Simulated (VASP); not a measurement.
# Mg2C (P1) in VASP: single point with PBEsol

Aim: the single point of Mg2C with PBEsol.

All numbers are computed with VASP 6.6.1; they aren't measurements. Logs are shortened: lines on timing, memory, paths and dates and some standing lists are left out, and cuts for length are marked.

## (1) The cell of the first run

The typed cell holds 3 atoms: a = 4.482 Å, b = 4.482 Å, c = 3.135 Å, α = 90.00°, β = 90.00°, γ = 120.00°.

## (2) Single point, PBEsol

Contents of INCAR:

```
ALGO = Normal
EDIFF = 1E-6
ENCUT = 600
GGA = PS
GGA_COMPAT = False
ISIF = 2
ISMEAR = 0
LASPH = True
LCHARG = False
LREAL = False
LWAVE = False
NBANDS = 11
NELM = 120
PREC = Accurate
SIGMA = 0.05
```

Contents of KPOINTS:

```
k-points
0
Gamma
  5 5 6
```

Contents of POSCAR:

```
Mg2C
1.0
    4.4821611300      0.0000000000      0.0000000000
   -2.2410805700      3.8816654100      0.0000000000
    0.0000000000      0.0000000000      3.1345105800
Mg C
2 1
Direct
    0.3261790000      0.6625550000      0.9484400000
    0.6557570000      0.3229680000      0.0433900000
    0.0051680000      0.0071300000      0.4942940000
```

Potentials or basis: VASP PAW PBE potentials, release 64 (Mg, C).

On the command line:

```sh
cat potpaw_PBE.64/Mg/POTCAR potpaw_PBE.64/C/POTCAR > POTCAR
mpirun -np 1 vasp_std > vasp.out
```

OUTCAR:

```text
EDIFF = 1E-6
   ENCUT = 600
   GGA = PS
   ISIF = 2
   ISMEAR = 0
   LASPH = True
   LREAL = False
   NELM = 120
   PREC = Accurate

 ion  position               nearest neighbor table
   1  0.326  0.663  0.948-   2 2.58   2 2.61   2 2.62
   2  0.656  0.323  0.043-   1 2.58   1 2.61   1 2.62
   3  0.005  0.007  0.494-

  LATTYP: Found a hexagonal cell.
 ALAT       =     4.4821611300
 C/A-ratio  =     0.6993301867

  Lattice vectors:

 A1 = (   4.4821611300,   0.0000000000,   0.0000000000)
 A2 = (  -2.2410805700,   3.8816654100,   0.0000000000)
 A3 = (   0.0000000000,   0.0000000000,   3.1345105800)

Analysis of symmetry for initial positions (statically):
=====================================================================
 Subroutine PRICEL returns:
 Original cell was already a primitive cell.

 Routine SETGRP: Setting up the symmetry group for a
 hexagonal supercell.

 Subroutine GETGRP returns: Found  1 space group operations
 (whereof  1 operations were pure point group operations)
 out of a pool of 24 trial point group operations.

The static configuration has the point symmetry C_1 .

Analysis of symmetry for dynamics (positions and initial velocities):
=====================================================================
 Subroutine PRICEL returns:
 Original cell was already a primitive cell.

 Routine SETGRP: Setting up the symmetry group for a
 hexagonal supercell.

 Subroutine GETGRP returns: Found  1 space group operations
 (whereof  1 operations were pure point group operations)
 out of a pool of 24 trial point group operations.

The dynamic configuration has the point symmetry C_1 .

 Subroutine INISYM returns: Found  1 space group operations
 (whereof  1 operations are pure point group operations),
 and found     1 'primitive' translations

----------------------------------------------------------------------------------------

                                     Primitive cell

  volume of cell :      54.5350

  direct lattice vectors                    reciprocal lattice vectors
     4.482161130  0.000000000  0.000000000     0.223106660  0.128810690  0.000000000
    -2.241080570  3.881665410  0.000000000     0.000000000  0.257621380  0.000000000
     0.000000000  0.000000000  3.134510580     0.000000000  0.000000000  0.319029072

  length of vectors
     4.482161130  4.482161139  3.134510580     0.257621381  0.257621380  0.319029072

  position of ions in fractional coordinates (direct lattice)
     0.326179000  0.662555000  0.948440000
     0.655757000  0.322968000  0.043390000
     0.005168000  0.007130000  0.494294000

  ion indices of the primitive-cell ions
   primitive index   ion index
                 1           1
                 2           2
                 3           3

----------------------------------------------------------------------------------------

 KPOINTS: k-points

Automatic generation of k-mesh.
 Grid dimensions read from file:
 generate k-points for:    5    5    6

 Generating k-lattice:

  Cartesian coordinates                     Fractional coordinates (reciprocal lattice)
     0.044621332  0.025762138  0.000000000     0.200000000  0.000000000  0.000000000
     0.000000000  0.051524276  0.000000000     0.000000000  0.200000000  0.000000000
     0.000000000  0.000000000  0.053171512     0.000000000  0.000000000  0.166666667

  Length of vectors
     0.051524276  0.051524276  0.053171512

  Shift w.r.t. Gamma in fractional coordinates (k-lattice)
     0.000000000  0.000000000  0.000000000

 Subroutine IBZKPT returns following result:
 ===========================================

 Found     76 irreducible k-points:

 Following reciprocal coordinates:
            Coordinates               Weight
  0.000000  0.000000  0.000000      1.000000
  0.200000  0.000000  0.000000      2.000000
  0.000000  0.200000  0.000000      2.000000
 -0.200000  0.200000  0.000000      2.000000
  0.400000  0.000000  0.000000      2.000000
  0.000000  0.400000  0.000000      2.000000
[... 16 lines left out ...]
 -0.400000  0.400000  0.166667      2.000000
 -0.400000  0.000000  0.166667      2.000000
 [... further k-points ...]
   k-points           NKPTS =     76   k-points in BZ     NKDIM =     76   number of bands    NBANDS=     11
   number of dos      NEDOS =    301   number of ions     NIONS =      3
   total plane-waves  NPLWV =  36288
   dimension x,y,z NGX =    36 NGY =   36 NGZ =   28
   dimension x,y,z NGXF=    72 NGYF=   72 NGZF=   56
   ions per type =               2   1
   NGX,Y,Z   is equivalent  to a cutoff of  13.35, 13.35, 14.85 a.u.
   NGXF,Y,Z  is equivalent  to a cutoff of  26.71, 26.71, 29.70 a.u.
 SYSTEM =  unknown system
   PREC   = accura    normal or accurate (medium, high low for compatibility)
   ISTART =      0    job   : 0-new  1-cont  2-samecut
   ICHARG =      2    charge: 1-file 2-atom 10-const
   ISPIN  =      1    spin polarized calculation?
   LNONCOLLINEAR =      F non collinear calculations
   LSORBIT =      F    spin-orbit coupling
   LASPH  =      T    aspherical Exc in radial PAW
   ENCUT  =  600.0 eV  44.10 Ry    6.64 a.u.   8.95  8.95  6.26*2*pi/ulx,y,z
   NELM   =    120;   NELMIN=  2; NELMDL= -5     # of ELM steps
   EDIFF  = 0.1E-05   stopping-criterion for ELM
   LREAL  =      F    real-space projection
   EDIFFG = 0.1E-04   stopping-criterion for IOM
   NSW    =      0    number of steps for IOM
   IBRION =     -1    ionic relax: 0-MD 1-quasi-New 2-CG
   NFREE  =      0    steps in history (QN), initial steepest desc. (CG)
   ISIF   =      2    stress and relaxation
   ISYM   =      2    0-nonsym 1-usesym 2-fastsym
   POTIM  = 0.5000    time-step for ionic-motion
   TEBEG  =    0.0;   TEEND  =   0.0 temperature during run
   PSTRESS=    0.0 pullay stress
   NELECT =       8.0000    total number of electrons
   NUPDOWN=      -1.0000    fix difference up-down
   EMIN   =  10.00;   EMAX   =-10.00  energy-range for DOS
   EFERMI =   0.00;   METHOD = LEGACY
   ISMEAR =     0;   SIGMA  =   0.05  broadening in eV -4-tet -1-fermi 0-gaus
   EFERMI_NEDOS =   21; number of points for ismear=-14 and -15
   IALGO  =     38    algorithm
   IMIX   =      4    mixing-type and parameters
     AMIX     =   0.40;   BMIX     =  1.00
     AMIX_MAG =   1.60;   BMIX_MAG =  1.00
  volume/ion in A,a.u.               =      18.18       122.67
  Fermi-wavevector in a.u.,A,eV,Ry     =   0.863402  1.631593 10.142640  0.745463
  Thomas-Fermi vector in A             =   1.981346
   LORBIT       =      0    0 simple, 1 ext, 2 COOP (PROOUT), +10 PAW based schemes
   GGA     = PS    functional components
   LHFCALC =     F    Hartree Fock is set to
   AEXX    =    0.0000 exact exchange contribution
   IVDW    =     0    specifies the selected vdW correction
   LEPSILON=     F    determine dielectric tensor
   LRPA    =     F    only Hartree local field effects (RPA)
 non-spin polarized calculation
 Gauss-broadening in eV      SIGMA  =   0.05
  energy-cutoff  :      600.00
  volume of cell :       54.53
 maximum number of plane-waves:      1833
   NGX = 17   NGY = 17   NGZ = 13

 number of electron       8.0000000 magnetization

 Free energy of the ion-electron system (eV)
  ---------------------------------------------------
  ext. energy  EPLUGINS =         0.00000000
  ---------------------------------------------------
  free energy    TOTEN  =        -8.01454112 eV

  energy without entropy =       -8.01322438  energy(sigma->0) =       -8.01388275

 E-fermi :   2.7515     XC(G=0):  -9.1033

 val. band max:        2.7289638292   @ k =   0.0000   0.0000   0.5000
 cond. band min:       2.7564348751   @ k =   0.0000   0.0000   0.5000
 fundamental gap:      0.0274710460
 Fermi energy:         2.7515036158

 k-point     1 :       0.0000    0.0000    0.0000
  band No.  band energies     occupation
      1      -7.3294      2.00000
      2       0.0259      2.00000
      3       1.4497      2.00000
      4       1.4847      2.00000
      5       4.1320      0.00000
      6       4.4383      0.00000
      7       4.5007      0.00000
      8       6.5585      0.00000
      9       9.6027      0.00000
     10      11.8802      0.00000
     11      11.9145      0.00000

 k-point     2 :       0.2000    0.0000    0.0000
  band No.  band energies     occupation
      1      -7.1146      2.00000
      2      -1.1615      2.00000
      3       1.0568      2.00000
      4       2.0059      2.00000
      5       4.0253      0.00000
      6       4.2028      0.00000
      7       5.3561      0.00000
      8       8.5285      0.00000
      9       9.7770      0.00000
     10      11.5267      0.00000
     11      11.9092      0.00000

 k-point     3 :       0.0000    0.2000    0.0000
  band No.  band energies     occupation
      1      -7.1157      2.00000
      2      -1.1398      2.00000
      3       1.0401      2.00000
      4       1.9740      2.00000
      5       4.0291      0.00000
      6       4.2033      0.00000
      7       5.3960      0.00000
      8       8.5030      0.00000
      9       9.7779      0.00000
     10      11.5601      0.00000
     11      11.8921      0.00000

 k-point     4 :      -0.2000    0.2000    0.0000
  band No.  band energies     occupation
      1      -7.1146      2.00000
      2      -1.1610      2.00000
      3       1.0577      2.00000
      4       2.0049      2.00000
      5       4.0157      0.00000
      6       4.2025      0.00000
      7       5.3706      0.00000
      8       8.5203      0.00000
      9       9.7764      0.00000
     10      11.5255      0.00000
     11      11.9170      0.00000
[... 239 lines left out ...]
 k-point    22 :       0.0000    0.4000    0.1667
  band No.  band energies     occupation
      1      -6.4283      2.00000
      2      -2.0017      2.00000
      3       0.8820      2.00000
      4       1.5937      2.00000
      5       3.1682      0.00000
      6       5.3929      0.00000
      7       6.8978      0.00000
      8       8.4737      0.00000
      9       9.0525      0.00000
     10      11.2533      0.00000
     11      11.6357      0.00000

 k-point    23 :      -0.4000    0.4000    0.1667
  band No.  band energies     occupation
      1      -6.4242      2.00000
      2      -2.0314      2.00000
      3       0.8955      2.00000
      4       1.6017      2.00000
      5       3.2231      0.00000
      6       5.4339      0.00000
      7       6.8669      0.00000
      8       8.1350      0.00000
      9       9.1305      0.00000
     10      11.5790      0.00000
     11      11.6388      0.00000

 k-point    24 :      -0.4000    0.0000    0.1667
  band No.  band energies     occupation
      1      -6.4242      2.00000
      2      -2.0329      2.00000
      3       0.8927      2.00000
      4       1.6369      2.00000
      5       3.1764      0.00000
      6       5.3780      0.00000
      7       6.8629      0.00000
      8       8.4473      0.00000
      9       9.0623      0.00000
     10      11.3009      0.00000
     11      11.6408      0.00000

 [... further k-points ...]
[... 5 lines left out ...]
  --------------------------------------------------------------------------------------
  -------------------------------------------------------------------------------------
  Total       -2.1989240     -1.5737156     -3.4314145     -0.0257032      0.0391141      0.0024789
  in kB      -64.6019318    -46.2340063   -100.8111237     -0.7551315      1.1491286      0.0728273
  external PRESSURE =     -70.5490206 kB  Pullay stress =       0.0000000 kB

 VOLUME and BASIS-vectors are now :
 -----------------------------------------------------------------------------
  energy-cutoff  :      600.00
  volume of cell :       54.53
      direct lattice vectors                 reciprocal lattice vectors
     4.482161130  0.000000000  0.000000000     0.223106660  0.128810690  0.000000000
    -2.241080570  3.881665410  0.000000000     0.000000000  0.257621380  0.000000000
     0.000000000  0.000000000  3.134510580     0.000000000  0.000000000  0.319029072

 POSITION                                       TOTAL-FORCE (eV/Angst)
 -----------------------------------------------------------------------------------
     -0.02285      2.57182      2.97290        -0.042029     -0.183300     -0.715041
      2.21541      1.25365      0.13601        -0.018694      0.079171      0.723902
      0.00718      0.02768      1.54937         0.060723      0.104129     -0.008861
 -----------------------------------------------------------------------------------
    total drift:                               -0.000012      0.000009     -0.000000

  FREE ENERGIE OF THE ION-ELECTRON SYSTEM (eV)
  ---------------------------------------------------
  free  energy   TOTEN  =        -8.0145411216 eV

  energy  without entropy=       -8.0132243765  energy(sigma->0) =       -8.01388275
```

Wall time 43 s (1 thread of Intel Xeon 8481C, shared host); peak memory 0.22 GiB.

Results:

* Free energy: -8.0145 eV
* Pressure: -7.1 GPa
* Largest force: 0.739 eV/Å
* Band gap on the k mesh: zero (bands 4 and 5 overlap by 1.24 eV)

Forces on the atoms (eV/Å):
```
Mg  -0.042 -0.183 -0.715
Mg  -0.019  0.079  0.724
C    0.061  0.104 -0.009
```

Caveat: the stress differs along the axes, from -10 to -5 GPa; the PAW data sets were made with another functional, which shifts forces and pressure a little.

The gap in the log of VASP goes by the Fermi energy; the results here count the filled bands.